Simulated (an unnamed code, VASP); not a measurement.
This is a calculation of AlNi3 for VASP 6.6.1.

File INCAR:

```
SYSTEM = AlNi3
ALGO = Normal
EDIFF = 1E-6
ENCUT = 690
GGA = PE
GGA_COMPAT = .False.
ISIF = 2
ISMEAR = -1
ISPIN = 2
LASPH = .True.
LCHARG = .True.
LELF = .True.
LMAXMIX = 4
LORBIT = 11
LREAL = .False.
LVHAR = .True.
LWAVE = .False.
MAGMOM = 0.5 0.5 0.5 0
NBANDS = 40
NELM = 200
NUPDOWN = 1.5
PREC = Accurate
SIGMA = 0.05
```

The input KPOINTS:

```
k-points
0
Gamma
  6 6 6
  0 0 0
```

The input POSCAR:

```
AlNi3
1.0
    3.5230547267      0.0000000000      0.0000000000
    0.0000000000      3.5230547267      0.0000000000
    0.0000000000      0.0000000000      3.5230547267
Ni Al
3 1
Direct
    0.5000000000      0.5000000000      0.0000000000
    0.5000000000      0.0000000000      0.5000000000
    0.0000000000      0.5000000000      0.5000000000
    0.0000000000      0.0000000000      0.0000000000
```

Potentials or basis: VASP PAW PBE potentials, release 64 (Ni_sv_GW, Al).

Launch:

```console
$ cat potpaw_PBE.64/Ni_sv_GW/POTCAR potpaw_PBE.64/Al/POTCAR > POTCAR
$ mpirun -np 1 vasp_std > vasp.out
```

Set up the same calculation for the unnamed code. Potentials there: unnamed-code PAW.

As run (the cutoff follows the program's own potentials):

The input input.yaml:

```yaml
crystal:
  lattice:
    - [3.5230547267, 0.0, 0.0]
    - [0.0, 3.5230547267, 0.0]
    - [0.0, 0.0, 3.5230547267]
  atoms:
    - { symbol: Ni, position: [0.5, 0.5, 0.0], spin: 0.5 }
    - { symbol: Ni, position: [0.5, 0.0, 0.5], spin: 0.5 }
    - { symbol: Ni, position: [0.0, 0.5, 0.5], spin: 0.5 }
    - { symbol: Al, position: [0.0, 0.0, 0.0] }
hamiltonian:
  xc: pbe
  pseudopotentials: { kind: paw }
magnetization:
  spin_polarized: true
  initial_magnetization: 1.5
  spin_locking: { lock_magnetization: hard }
kpoints:
  mp_grid: { grid: [6, 6, 6] }
scf:
  occupations: { method: fermi_dirac, width: 0.05 }
  lower_state_search: "off"
output:
  forces: true
  stress: true
  eigenvalues: true
```

Potentials or basis: unnamed-code PAW.

Command:

```console
$ dft run input.yaml --threads 2 --pin off --max-ram 5632MiB --backend cpu --events-out ev --progress --plain --runs-dir out
```

Both were run:

|  | VASP | unnamed code | unnamed code less VASP |
| --- | --- | --- | --- |
| pressure (GPa) | 7.6 | 8.7 | +1.12 |
| net moment per atom (μB) | 0.37 | 0.37 | 0.000 |
| size of the moment on the site where the two differ most (μB) | 0.50 | 0.50 | -0.002 |

Site moments also hang on the region over which each program counts them.

Time and hardware:

- unnamed code: 2.2 s of wall time on 2 threads of an Intel Xeon Platinum 8259CL (Skylake/Cascade Lake), started by `dft run input.yaml --threads 2 --pin off --max-ram 5632MiB --backend cpu --events-out ev --progress --plain --runs-dir out`.

Each run was timed once on a host shared with other jobs, which can slow it. A time includes anything else that the run computed. The unnamed code was a development build.
